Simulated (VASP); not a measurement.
# MgH16Cl2O8: single point with PBE+D3(BJ)

The system is MgH16Cl2O8.

```
O H Mg Cl
1.0
     6.93116    0.00000    0.00000
     0.00000    6.93116    0.00000
     0.00000    0.00000    6.93116
O H Mg Cl
8 16 1 2
Direct
  0.28281 0.25856 0.62314
  0.92611 0.08030 0.05402
  0.53854 0.88135 0.53234
  0.34603 0.86255 0.19307
  0.58968 0.53965 0.15902
  0.96956 0.63793 0.07113
  0.79410 0.24824 0.35400
  0.10371 0.53969 0.41060
  0.39337 0.34570 0.59517
  0.31951 0.12236 0.61788
  0.83145 0.12884 0.95296
  0.93613 0.94137 0.01694
  0.53410 0.77355 0.62018
  0.68413 0.90191 0.51902
  0.21633 0.90027 0.20657
  0.39382 0.87306 0.32550
  0.58318 0.46278 0.04071
  0.50580 0.66008 0.13977
  0.82682 0.62277 0.11014
  0.95237 0.58093 0.94425
  0.72259 0.34752 0.28841
  0.82562 0.15361 0.24523
  0.08479 0.66693 0.48089
  0.06293 0.58093 0.27679
  0.00330 0.29767 0.55298
  0.74500 0.40175 0.76932
  0.02404 0.92705 0.57367
```

```yaml
Program: VASP 6.6.1
Task: single point
Functional: PBE
Dispersion: D3(BJ)
Potentials_or_basis: VASP PAW PBE potentials, release 64 (O, H, Mg, Cl)
Cutoff: 520 eV
k_mesh: 1 × 1 × 1
Occupations: fermi-dirac, width 0.05 eV
Spin: no spin polarisation
Dipole_correction: no
Further_INCAR_settings: ALGO = Normal; EDIFF = 1e-06; NBANDS = 59
```

The pressure is -0.6 GPa. The largest force is 2.125 eV/Å and the dispersion energy per atom is -0.047 eV.

Forces in eV/Å, atoms in the order of the input:
```
O    0.387  0.673 -0.015
O   -1.216 -0.700 -1.596
O    1.944  0.478 -0.160
O    1.623 -0.365 -0.325
O   -0.354  1.134 -0.083
O   -1.752  0.652  0.481
O    0.460 -1.277 -0.142
O   -0.396  0.877  0.454
H   -0.573 -0.932  0.140
H    0.506  0.073  0.039
H    1.062 -0.067  0.846
H    0.139  0.455  0.442
H   -0.162 -0.433  0.283
H   -1.655  0.007  0.092
H   -1.746  0.333 -0.252
H    0.554 -0.008  0.336
H   -0.168  0.241 -0.200
H    0.247 -1.166  0.349
H    0.958  0.161  0.153
H    0.465 -0.349 -0.568
H   -0.602  0.996 -0.007
H    0.272  0.320  0.431
H    0.224 -0.715 -0.225
H    0.259 -0.696  0.034
Mg  -0.337 -0.046 -0.566
Cl   0.232 -0.096 -0.208
Cl  -0.372  0.449  0.267
```

Stress tensor (GPa, compression positive):
```
-1.61 -0.08  0.27
-0.08 -1.30  0.58
 0.27  0.58  1.09
```

Levels at points of the mesh, in eV from the Fermi level:
```csv
k point,band 38,band 39,band 40,band 41,band 42,band 43
"(0.00, 0.00, 0.00)",-1.37,-1.33,-1.26,3.34,5.79,6.05
```

Wall time 63 s on 1 thread of Intel Xeon 8481C, on a shared host, peak memory 0.37 GiB.

Caveat: the k points lie up to 0.91 Å⁻¹ apart, too coarse for converged energies, forces and pressures; the atoms stand as in a frame of molecular dynamics.
